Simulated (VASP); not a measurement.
# ZnO5: relaxation of cell and atoms with PBE

The system is ZnO5.

```
Zn O
1.0
     2.64253    0.00000    0.00000
    -1.32126    2.28850    0.00000
     0.00000    0.00000   13.22291
Zn O
1 5
Cartesian
  0.0000 0.0000 0.0000
  1.3213 0.7628 2.2448
  0.0000 0.0000 4.4081
  1.3213 0.7628 6.6115
  0.0000 0.0000 8.8148
  1.3213 0.7628 10.9781
```

The cell was generated, and may not be a known phase.

```json
{"Program": "VASP 6.6.1", "Task": "relaxation of cell and atoms", "Functional": "PBE", "Potentials or basis": "VASP PAW PBE potentials, release 64 (Zn, O)", "Cutoff": "600 eV", "k mesh": "6 × 6 × 2", "Occupations": "gaussian, width 0.1 eV", "Spin": "collinear spin, ferromagnetic start", "Starting moments": "[0.0, 1.0, 1.0, 1.0, 1.0, 1.0] μB", "Dipole correction": "no", "Further INCAR settings": "ALGO = Normal; EDIFF = 1e-07; IBRION = 2; EDIFFG = -0.04; NSW = 90; ISIF = 3"}
```

```
Relaxed volume                                        : 14.35 Å³/atom
Relaxed cell                                          : a = 3.414 Å, b = 3.414 Å, c = 8.531 Å, α = 90.00°, β = 90.00°, γ = 120.00°
Space group after relaxing (to 0.1 Å)                 : P-6m2 (No. 187)
Pressure after relaxing                               : -0.1 GPa
Largest force after relaxing                          : 0.034 eV/Å
Band gap on the k mesh                                : 0.05 eV
Net moment                                            : -3.96 μB per cell
Site moments                                          : Zn -0.00; O -0.00, -0.88, -1.62 (each value once) μB
Valence electrons inside the program's atomic spheres : Zn 10.59; O 4.89, 4.85, 4.67 (each value once)
```

Forces in eV/Å, atoms in the order of the input:
```
Zn   0.000  0.000  0.000
O    0.000  0.000  0.022
O    0.000  0.000  0.034
O    0.000  0.000  0.000
O    0.000  0.000 -0.034
O    0.000  0.000 -0.022
```

Stress tensor (GPa, compression positive):
```
-0.12  0.00  0.00
 0.00 -0.12  0.00
 0.00  0.00  0.07
```

Final structure:
```
CELL_PARAMETERS angstrom
3.41403 0.00000 0.00000
-1.70702 2.95664 0.00000
0.00000 0.00000 8.53087
ATOMIC_POSITIONS crystal
Zn 0.00000 0.00000 0.00000
O 0.66667 0.33333 0.09457
O 0.00000 0.00000 0.42345
O 0.66667 0.33333 0.50000
O 0.00000 0.00000 0.57655
O 0.66667 0.33333 0.90543
```

Levels at points of the mesh, in eV from the valence-band top:
Spin up:
| k point | band 16 | band 17 | band 18 | band 19 | band 20 | band 21 | band 22 | band 23 |
| --- | --- | --- | --- | --- | --- | --- | --- | --- |
| (0.00, 0.00, 0.00) | -2.14 | -0.72 | -0.16 | -0.16 | 0.70 | 0.70 | 1.05 | 1.05 |
| (0.50, 0.00, 0.00) | -3.49 | -2.33 | -1.59 | -0.11 | 0.59 | 0.84 | 1.87 | 2.15 |
| (0.00, 0.00, 0.50) | -2.14 | -0.70 | -0.16 | -0.16 | 0.70 | 0.70 | 1.04 | 1.04 |
| (0.50, 0.00, 0.50) | -3.49 | -2.29 | -1.58 | -0.11 | 0.59 | 0.83 | 1.87 | 2.15 |
Spin down:
```csv
k point,band 19,band 20,band 21,band 22,band 23,band 24,band 25,band 26,band 27,band 28
"(0.00, 0.00, 0.00)",-2.14,-1.38,-1.38,-0.17,-0.17,1.34,2.40,5.58,7.85,8.40
"(0.50, 0.00, 0.00)",-1.93,-1.60,-1.55,-0.28,-0.11,2.89,5.25,6.37,8.01,9.89
"(0.00, 0.00, 0.50)",-2.14,-1.38,-1.38,-0.17,-0.17,1.30,2.51,6.01,6.55,9.90
"(0.50, 0.00, 0.50)",-1.93,-1.59,-1.55,-0.28,-0.11,2.87,5.17,6.55,8.08,9.35
```

It took 61 min on 1 thread of Intel(R) Xeon(R) 6975P-C (Granite Rapids) (shared host), peak memory 0.34 GiB.

Caveat: the k points lie up to 0.37 Å⁻¹ apart in the final cell; a cell axis changed by over 15 % at a fixed basis, so the end point is rough. A k mesh can miss the band edges.
